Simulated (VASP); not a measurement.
# HfB (P6_3/mmc) in VASP: notebook

HfB is run at these levels: PBE; tasks: single point, relaxation of cell and atoms.

Program: VASP 6.6.1. These are calculated values, not measurements. Logs are shortened: lines on timing, memory, paths and dates and some standing lists are left out, and cuts for length are marked.

### 1 The cell of the first run

The structure is hexagonal, space group P6_3/mmc (No. 194). The conventional cell has a = 3.371 Å, b = 3.371 Å, c = 4.816 Å, α = 90.00°, β = 90.00°, γ = 120.00°. Within 3.0 Å of Hf (site symmetry -3m) lie 6 B at 2.29 Å and 2 Hf at 2.41 Å. Within 3.0 Å of B (site symmetry -6m2) lie 6 Hf at 2.29 Å.

### 2 Single point, PBE

Input file INCAR:

```
SYSTEM = HfB
ALGO = Normal
EDIFF = 1E-6
ENCUT = 500
GGA = PE
GGA_COMPAT = .False.
ISIF = 2
ISMEAR = 0
LASPH = .True.
LCHARG = .False.
LREAL = .False.
LWAVE = .False.
NBANDS = 21
NELM = 120
PREC = Accurate
SIGMA = 0.1
```

Input file KPOINTS:

```
k-points
0
Gamma
  6 6 4
  0 0 0
```

Input file POSCAR:

```
HfB
1.0
    3.3709729134      0.0000000000      0.0000000000
   -1.6854864567      2.9193481785      0.0000000000
    0.0000000000      0.0000000000      4.8156759945
Hf B
2 2
Direct
    0.0000000000      0.0000000000      0.0000000000
    0.0000000000      0.0000000000      0.5000000000
    0.3333333333      0.6666666667      0.2500000000
    0.6666666667      0.3333333333      0.7500000000
```

Potentials or basis: VASP PAW PBE potentials, release 64 (Hf_pv, B).

Started as:

```console
$ cat potpaw_PBE.64/Hf_pv/POTCAR potpaw_PBE.64/B/POTCAR > POTCAR
$ mpirun -np 1 vasp_std > vasp.out
```

OUTCAR:

```text
SYSTEM = HfB
   EDIFF = 1E-6
   ENCUT = 500
   GGA = PE
   ISIF = 2
   ISMEAR = 0
   LASPH = .True.
   LREAL = .False.
   NELM = 120
   PREC = Accurate

 ion  position               nearest neighbor table
   1  0.000  0.000  0.000-   3 2.29   4 2.29   4 2.29   3 2.29   4 2.29   3 2.29   2 2.41   2 2.41

   2  0.000  0.000  0.500-   3 2.29   4 2.29   4 2.29   3 2.29   4 2.29   3 2.29   1 2.41   1 2.41

   3  0.333  0.667  0.250-   1 2.29   2 2.29   1 2.29   2 2.29   1 2.29   2 2.29
   4  0.667  0.333  0.750-   1 2.29   2 2.29   1 2.29   2 2.29   1 2.29   2 2.29

  LATTYP: Found a hexagonal cell.
 ALAT       =     3.3709729134
 C/A-ratio  =     1.4285715484

  Lattice vectors:

 A1 = (   3.3709729134,   0.0000000000,   0.0000000000)
 A2 = (  -1.6854864567,   2.9193481785,   0.0000000000)
 A3 = (   0.0000000000,   0.0000000000,   4.8156759945)

Analysis of symmetry for initial positions (statically):
=====================================================================
 Subroutine PRICEL returns:
 Original cell was already a primitive cell.

 Routine SETGRP: Setting up the symmetry group for a
 hexagonal supercell.

 Subroutine GETGRP returns: Found 24 space group operations
 (whereof 12 operations were pure point group operations)
 out of a pool of 24 trial point group operations.

The static configuration has the point symmetry D_3d.
 The point group associated with its full space group is D_6h.

Analysis of symmetry for dynamics (positions and initial velocities):
=====================================================================
 Subroutine PRICEL returns:
 Original cell was already a primitive cell.

 Routine SETGRP: Setting up the symmetry group for a
 hexagonal supercell.

 Subroutine GETGRP returns: Found 24 space group operations
 (whereof 12 operations were pure point group operations)
 out of a pool of 24 trial point group operations.

The dynamic configuration has the point symmetry D_3d.
 The point group associated with its full space group is D_6h.

 Subroutine INISYM returns: Found 24 space group operations
 (whereof 12 operations are pure point group operations),
 and found     1 'primitive' translations

----------------------------------------------------------------------------------------

                                     Primitive cell

  volume of cell :      47.3913

  direct lattice vectors                    reciprocal lattice vectors
     3.370972913  0.000000000  0.000000000     0.296650263  0.171271109  0.000000000
    -1.685486457  2.919348178  0.000000000     0.000000000  0.342542218  0.000000000
     0.000000000  0.000000000  4.815675995     0.000000000  0.000000000  0.207655166

  length of vectors
     3.370972913  3.370972913  4.815675995     0.342542218  0.342542218  0.207655166

  position of ions in fractional coordinates (direct lattice)
     0.000000000  0.000000000  0.000000000
     0.000000000  0.000000000  0.500000000
     0.333333333  0.666666667  0.250000000
     0.666666667  0.333333333  0.750000000

  ion indices of the primitive-cell ions
   primitive index   ion index
                 1           1
                 2           2
                 3           3
                 4           4

----------------------------------------------------------------------------------------

 KPOINTS: k-points

Automatic generation of k-mesh.
 Grid dimensions read from file:
 generate k-points for:    6    6    4

 Generating k-lattice:

  Cartesian coordinates                     Fractional coordinates (reciprocal lattice)
     0.049441710  0.028545185  0.000000000     0.166666667  0.000000000  0.000000000
     0.000000000  0.057090370  0.000000000     0.000000000  0.166666667  0.000000000
     0.000000000  0.000000000  0.051913792     0.000000000  0.000000000  0.250000000

  Length of vectors
     0.057090370  0.057090370  0.051913792

  Shift w.r.t. Gamma in fractional coordinates (k-lattice)
     0.000000000  0.000000000  0.000000000

 Subroutine IBZKPT returns following result:
 ===========================================

 Found     21 irreducible k-points:

 Following reciprocal coordinates:
            Coordinates               Weight
  0.000000  0.000000  0.000000      1.000000
  0.166667  0.000000  0.000000      6.000000
  0.333333  0.000000  0.000000      6.000000
  0.500000  0.000000  0.000000      3.000000
  0.166667  0.166667  0.000000      6.000000
  0.333333  0.166667  0.000000     12.000000
[... 13 lines left out ...]
  0.333333  0.166667  0.500000     12.000000
  0.333333  0.333333  0.500000      2.000000
   k-points           NKPTS =     21   k-points in BZ     NKDIM =     21   number of bands    NBANDS=     21
   number of dos      NEDOS =    301   number of ions     NIONS =      4
   total plane-waves  NPLWV =  28224
   dimension x,y,z NGX =    28 NGY =   28 NGZ =   36
   dimension x,y,z NGXF=    56 NGYF=   56 NGZF=   72
   ions per type =               2   2
   NGX,Y,Z   is equivalent  to a cutoff of  13.81, 13.81, 12.43 a.u.
   NGXF,Y,Z  is equivalent  to a cutoff of  27.62, 27.62, 24.86 a.u.
 SYSTEM =  HfB
   PREC   = accura    normal or accurate (medium, high low for compatibility)
   ISTART =      0    job   : 0-new  1-cont  2-samecut
   ICHARG =      2    charge: 1-file 2-atom 10-const
   ISPIN  =      1    spin polarized calculation?
   LNONCOLLINEAR =      F non collinear calculations
   LSORBIT =      F    spin-orbit coupling
   LASPH  =      T    aspherical Exc in radial PAW
   ENCUT  =  500.0 eV  36.75 Ry    6.06 a.u.   6.15  6.15  8.78*2*pi/ulx,y,z
   NELM   =    120;   NELMIN=  2; NELMDL= -5     # of ELM steps
   EDIFF  = 0.1E-05   stopping-criterion for ELM
   LREAL  =      F    real-space projection
   EDIFFG = 0.1E-04   stopping-criterion for IOM
   NSW    =      0    number of steps for IOM
   IBRION =     -1    ionic relax: 0-MD 1-quasi-New 2-CG
   NFREE  =      0    steps in history (QN), initial steepest desc. (CG)
   ISIF   =      2    stress and relaxation
   ISYM   =      2    0-nonsym 1-usesym 2-fastsym
   POTIM  = 0.5000    time-step for ionic-motion
   TEBEG  =    0.0;   TEEND  =   0.0 temperature during run
   PSTRESS=    0.0 pullay stress
   NELECT =      26.0000    total number of electrons
   NUPDOWN=      -1.0000    fix difference up-down
   EMIN   =  10.00;   EMAX   =-10.00  energy-range for DOS
   EFERMI =   0.00;   METHOD = LEGACY
   ISMEAR =     0;   SIGMA  =   0.10  broadening in eV -4-tet -1-fermi 0-gaus
   EFERMI_NEDOS =   21; number of points for ismear=-14 and -15
   IALGO  =     38    algorithm
   IMIX   =      4    mixing-type and parameters
     AMIX     =   0.40;   BMIX     =  1.00
     AMIX_MAG =   1.60;   BMIX_MAG =  1.00
  volume/ion in A,a.u.               =      11.85        79.95
  Fermi-wavevector in a.u.,A,eV,Ry     =   1.340190  2.532592 24.437561  1.796110
  Thomas-Fermi vector in A             =   2.468523
   LORBIT       =      0    0 simple, 1 ext, 2 COOP (PROOUT), +10 PAW based schemes
   GGA     = PE    functional components
   LHFCALC =     F    Hartree Fock is set to
   AEXX    =    0.0000 exact exchange contribution
   IVDW    =     0    specifies the selected vdW correction
   LEPSILON=     F    determine dielectric tensor
   LRPA    =     F    only Hartree local field effects (RPA)
 non-spin polarized calculation
 Gauss-broadening in eV      SIGMA  =   0.10
  energy-cutoff  :      500.00
  volume of cell :       47.39
 maximum number of plane-waves:      1220
 NGX is ok and might be reduce to    28
   NGX = 13   NGY = 13   NGZ = 17

 number of electron      26.0000001 magnetization

 Free energy of the ion-electron system (eV)
  ---------------------------------------------------
  ext. energy  EPLUGINS =         0.00000000
  ---------------------------------------------------
  free energy    TOTEN  =       -29.56482807 eV

  energy without entropy =      -29.56268613  energy(sigma->0) =      -29.56375710

 E-fermi :   6.2480     XC(G=0): -12.3969

 val. band max:        6.1225360932   @ k =   0.3333   0.0000   0.2500
 cond. band min:       6.3502110013   @ k =   0.5000   0.0000   0.0000
 fundamental gap:      0.2276749082
 Fermi energy:         6.2479521420

 k-point     1 :       0.0000    0.0000    0.0000
  band No.  band energies     occupation
      1     -25.6168      2.00000
      2     -23.2198      2.00000
      3     -23.2198      2.00000
      4     -22.6196      2.00000
      5     -22.6196      2.00000
      6     -21.4834      2.00000
[... 13 lines left out ...]
     20      12.8351      0.00000
     21      15.1489      0.00000

 k-point     2 :       0.1667    0.0000    0.0000
  band No.  band energies     occupation
      1     -25.5955      2.00000
      2     -23.3486      2.00000
      3     -23.2503      2.00000
      4     -22.7177      2.00000
      5     -22.6413      2.00000
      6     -21.4746      2.00000
[... 13 lines left out ...]
     20      14.8133      0.00000
     21      15.0361      0.00000

 k-point     3 :       0.3333    0.0000    0.0000
  band No.  band energies     occupation
      1     -25.5526      2.00000
      2     -23.5959      2.00000
      3     -23.3108      2.00000
      4     -22.9085      2.00000
      5     -22.6846      2.00000
      6     -21.4571      2.00000
[... 13 lines left out ...]
     20      14.8337      0.00000
     21      15.0294      0.00000
[... 385 lines left out ...]
 k-point    20 :       0.3333    0.1667    0.5000
  band No.  band energies     occupation
      1     -23.7040      2.00000
      2     -23.7040      2.00000
      3     -23.3154      2.00000
      4     -23.3154      2.00000
      5     -23.0925      2.00000
      6     -23.0925      2.00000
[... 13 lines left out ...]
     20      11.8605      0.00000
     21      15.8697      0.00000

 k-point    21 :       0.3333    0.3333    0.5000
  band No.  band energies     occupation
      1     -23.6947      2.00000
      2     -23.6947      2.00000
      3     -23.2395      2.00000
      4     -23.2395      2.00000
      5     -23.2386      2.00000
      6     -23.2386      2.00000
[... 13 lines left out ...]
     20      13.2075      0.00000
     21      15.3401      0.00000

------------------------ aborting loop because EDIFF is reached ----------------------------------------

  FORCE on cell =-STRESS in cart. coord.  units (eV):
  Direction    XX          YY          ZZ          XY          YZ          ZX
  --------------------------------------------------------------------------------------
  -------------------------------------------------------------------------------------
  Total        8.8089263      8.8089263     32.2823663      0.0000000     -0.0000000      0.0000000
  in kB      297.8071648    297.8071648   1091.3838583      0.0000000     -0.0000000      0.0000000
  external PRESSURE =     562.3327293 kB  Pullay stress =       0.0000000 kB

 VOLUME and BASIS-vectors are now :
 -----------------------------------------------------------------------------
  energy-cutoff  :      500.00
  volume of cell :       47.39
      direct lattice vectors                 reciprocal lattice vectors
     3.370972913  0.000000000  0.000000000     0.296650263  0.171271109  0.000000000
    -1.685486457  2.919348178  0.000000000     0.000000000  0.342542218  0.000000000
     0.000000000  0.000000000  4.815675995     0.000000000  0.000000000  0.207655166

 POSITION                                       TOTAL-FORCE (eV/Angst)
 -----------------------------------------------------------------------------------
      0.00000      0.00000      0.00000        -0.000000      0.000000      0.000000
      0.00000      0.00000      2.40784        -0.000000      0.000000      0.000000
     -0.00000      1.94623      1.20392         0.000000     -0.000000     -0.000000
      1.68549      0.97312      3.61176        -0.000000      0.000000      0.000000
 -----------------------------------------------------------------------------------
    total drift:                               -0.000000      0.000000      0.000000

  FREE ENERGIE OF THE ION-ELECTRON SYSTEM (eV)
  ---------------------------------------------------
  free  energy   TOTEN  =       -29.5648280731 eV

  energy  without entropy=      -29.5626861331  energy(sigma->0) =      -29.56375710
```

It took 9.9 s on 1 thread of Intel Xeon 6975P-C (Granite Rapids), shared host; peak memory 0.17 GiB.

Results:

- Free energy: -29.5648 eV
- Pressure: 56.2 GPa
- Band gap on the k mesh: zero (band 13 reaches 7.16 eV, above the bottom of band 14 at 5.31 eV)

Levels at points of the mesh, in eV from the Fermi level:
```csv
k point,band 9,band 10,band 11,band 12,band 13,band 14,band 15,band 16,band 17,band 18
"(0.00, 0.00, 0.00)",-4.12,-3.42,-3.42,-2.05,0.21,0.21,2.78,2.78,2.87,2.87
"(0.50, 0.00, 0.00)",-5.31,-3.42,-2.56,-2.09,0.10,0.19,1.09,3.89,4.41,5.96
"(0.00, 0.00, 0.50)",-1.61,-1.61,-1.61,-1.61,-0.19,-0.19,2.68,2.68,2.68,2.68
"(0.50, 0.00, 0.50)",-4.24,-4.24,-1.32,-1.32,0.28,0.28,2.78,2.78,5.53,5.53
```

Caveat: spin-orbit coupling is left out, which moves the levels of the heavy elements.

### 3 Single point, PBE

This run uses another cell than the first one, of 14.84 Å³/atom, 1.252 times its volume.

Input file INCAR:

```
PREC     = Accurate       # precision mode
ENCUT    = 500            # plane-wave cutoff, eV
EDIFF    = 1E-6           # SCF threshold, eV
ISMEAR   = 0              # smearing method
SIGMA    = 0.1            # smearing width, eV
LREAL    = F              # projectors in reciprocal space
LASPH    = T              # aspherical terms in the spheres
NELM     = 120            # most SCF steps
ALGO     = Normal         # electronic algorithm
ISIF     = 2              # what is computed and relaxed
LWAVE    = F              # write WAVECAR
LCHARG   = F              # write CHGCAR
GGA      = PE             # functional
NBANDS   = 21             # bands
GGA_COMPAT= F
```

Input file KPOINTS:

```
Automatic mesh
0
Gamma
  6 6 4
```

Input file POSCAR:

```
HfB
1.0
    3.3427557890      0.0000000000      0.0000000000
   -1.6713778945      2.8949114319      0.0000000000
    0.0000000000      0.0000000000      6.1324658859
Hf B
2 2
Direct
    0.0000000000      0.0000000000      0.0000000000
    0.0000000000      0.0000000000      0.5000000000
    0.3333333333      0.6666666667      0.2500000000
    0.6666666667      0.3333333333      0.7500000000
```

Potentials or basis: VASP PAW PBE potentials, release 64 (Hf_pv, B).

Started as:

```console
$ cat potpaw_PBE.64/Hf_pv/POTCAR potpaw_PBE.64/B/POTCAR > POTCAR
$ mpirun -np 1 vasp_std > vasp.out
```

Wall time 8.4 s (1 thread of Intel Xeon 6975P-C (Granite Rapids), shared host); peak memory 0.17 GiB.

Results (log left out):

```
Free energy            : -33.3139 eV
Pressure               : 0.0 GPa
Band gap on the k mesh : zero (band 13 reaches 6.67 eV, above the bottom of band 14 at 3.14 eV)
```

Stress tensor (GPa, compression positive):
```
-0.08  0.00  0.00
 0.00 -0.08  0.00
 0.00  0.00  0.12
```

Levels at points of the mesh, in eV from the Fermi level:
```csv
k point,band 11,band 12,band 13,band 14,band 15,band 16
"(0.00, 0.00, 0.00)",-0.81,-0.77,2.26,2.26,2.37,2.37
"(0.50, 0.00, 0.00)",-1.16,-0.92,-0.65,0.08,1.94,1.95
"(0.00, 0.00, 0.50)",0.17,0.17,0.17,0.17,3.31,3.31
"(0.50, 0.00, 0.50)",-0.83,-0.83,-0.03,-0.03,1.28,1.28
```

Caveat: the k points lie up to 0.36 Å⁻¹ apart; spin-orbit coupling is left out, which moves the levels of the heavy elements.

### 4 Relaxation of cell and atoms, PBE

Input file INCAR:

```
SYSTEM = HfB
PREC = Accurate ; ENCUT = 500
EDIFF = 1E-7 ; ISMEAR = 0
SIGMA = 0.1 ; LREAL = .False.
LASPH = .True. ; NELM = 120
ALGO = Normal ; ISIF = 3
LWAVE = .False. ; LCHARG = .False.
GGA = PE ; IBRION = 2
NSW = 90 ; EDIFFG = -0.04
GGA_COMPAT = .False. ; NELMIN = 4
```

Input file KPOINTS:

```
Automatic mesh
0
Gamma
  6 6 4
  0 0 0
```

Input file POSCAR:

```
HfB
1.0
    3.3709729134      0.0000000000      0.0000000000
   -1.6854864567      2.9193481785      0.0000000000
    0.0000000000      0.0000000000      4.8156759945
Hf B
2 2
Direct
    0.0000000000      0.0000000000      0.0000000000
    0.0000000000      0.0000000000      0.5000000000
    0.3333333333      0.6666666667      0.2500000000
    0.6666666667      0.3333333333      0.7500000000
```

Started as:

```console
$ cat potpaw_PBE.64/Hf_pv/POTCAR potpaw_PBE.64/B/POTCAR > POTCAR
$ mpirun -np 1 vasp_std > vasp.out
```

Run time: 60 s. Hardware: 1 thread of Intel Xeon 6975P-C (Granite Rapids), shared host; peak memory 0.17 GiB.

The run converged. Its results:

| Property | Result |
| --- | --- |
| Free energy | -33.3038 eV |
| Relaxed volume | 14.83 Å³/atom |
| Relaxed cell | a = 3.342 Å, b = 3.342 Å, c = 6.130 Å, α = 90.00°, β = 90.00°, γ = 120.00° |
| Space group after relaxing (to 0.05 Å) | P6_3/mmc (No. 194) |
| Energy gained by relaxing | 934.7 meV/atom |
| Ionic steps | 8 |
| Pressure after relaxing | 0.0 GPa |
| Band gap on the k mesh | zero (band 13 reaches 6.67 eV, above the bottom of band 14 at 3.14 eV) |

Step by step:
```csv
step,energy change (eV),largest force (eV/Å),pressure (GPa),volume (Å³)
1,0.0000,0.0000,56.23,47.39
2,-1.5383,0.0000,-26.04,80.57
3,-3.2360,0.0000,-8.10,63.82
4,-3.2387,0.0000,-7.42,63.47
5,-3.7383,0.0000,-0.74,59.59
6,-3.7384,0.0000,-0.61,59.54
7,-3.7387,0.0000,0.41,59.14
8,-3.7390,0.0000,0.00,59.30
```

Final structure:
```
Hf B
1.0
     3.34233    0.00000    0.00000
    -1.67117    2.89455    0.00000
     0.00000    0.00000    6.12959
Hf B
2 2
Direct
  0.00000 0.00000 0.00000
  0.00000 0.00000 0.50000
  0.33333 0.66667 0.25000
  0.66667 0.33333 0.75000
```

Levels at points of the mesh, in eV from the Fermi level:
```
           k point  band 11  band 12  band 13  band 14  band 15  band 16
(0.00, 0.00, 0.00)    -0.82    -0.77     2.26     2.26     2.36     2.36
(0.50, 0.00, 0.00)    -1.16    -0.92    -0.65     0.09     1.94     1.95
(0.00, 0.00, 0.50)     0.17     0.17     0.17     0.17     3.31     3.31
(0.50, 0.00, 0.50)    -0.83    -0.83    -0.03    -0.03     1.29     1.29
```

Caveat: the volume moved by over 15 % at a fixed basis, so the end points are rough; spin-orbit coupling is left out, which moves the levels of the heavy elements.

### 5 Overview

| task | cell | gap on the mesh (eV) | pressure (GPa) |
| --- | --- | --- | --- |
| single point | a = 3.371, b = 3.371, c = 4.816 Å, angles 90.0, 90.0, 120.0°, 4 atoms | none | 56.2 |
| single point | a = 3.343, b = 3.343, c = 6.132 Å, angles 90.0, 90.0, 120.0°, 4 atoms | none | 0.0 |
| relaxation of cell and atoms | relaxed from a = 3.371, b = 3.371, c = 4.816 Å, angles 90.0, 90.0, 120.0°, 4 atoms | none | 0.0 |

Alike in all rows: level PBE; potentials or basis VASP PAW PBE potentials, release 64 (Hf_pv, B); no spin polarisation; k mesh 6 × 6 × 4; cutoff (eV) 500; smearing gaussian 0.1 eV.

Caveats: some runs use coarse meshes; spin-orbit coupling is left out, which moves the levels of the heavy elements; the volume moved by over 15 % at a fixed basis, so the end points are rough (some runs).

Total energies depend on the potentials used, so only differences within one code and one set of settings carry meaning.
